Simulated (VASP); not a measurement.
The system is SnTe.

```
Sn Te
1.0
     0.00000    3.58398    3.58398
     3.58398    0.00000    3.58398
     3.58398    3.58398    0.00000
Sn Te
1 1
Direct
  0.00000 0.00000 0.00000
  0.25000 0.25000 0.25000
```

Base run:

| Item | Value |
| --- | --- |
| Program | VASP 6.6.1 |
| Functional | r2SCAN |
| Potentials or basis | VASP PAW PBE potentials, release 64 (Sn_d, Te) |
| Cutoff | 550 eV |
| k mesh | 6 × 6 × 6 |
| Occupations | fermi-dirac, width 0.02 eV |
| Spin | no spin polarisation |

Its results: band gap on the k mesh 0.30 eV (least direct gap 0.87 eV); pressure 0.0 GPa.

Task: The run is repeated on the same cell with these changes: functional from r2SCAN to PBE; cutoff from 550 eV to 500 eV. What comes out?

Result: Band gap on the k mesh 0.22 eV (least direct gap 0.77 eV); pressure 0.5 GPa.

Caveats: the structure was generated, so it needn't be the stable form of SnTe; semilocal functionals underestimate gaps, and a narrow one can read as zero; spin-orbit coupling is left out, which moves the levels of the heavy elements; the PAW data sets were made with another functional, which shifts forces and pressure a little (at least some runs).

A k mesh can miss the band edges.

Wall-clock times with 2 atoms in the input: PBE single point, 37 s; r2SCAN single point, 2.5 min. They ran on one MPI rank of Intel Xeon 8481C. Launch command: `mpirun -np 1 vasp_std > vasp.out`. Each time covers all that its run computed. The hosts were shared, so the times are rough.
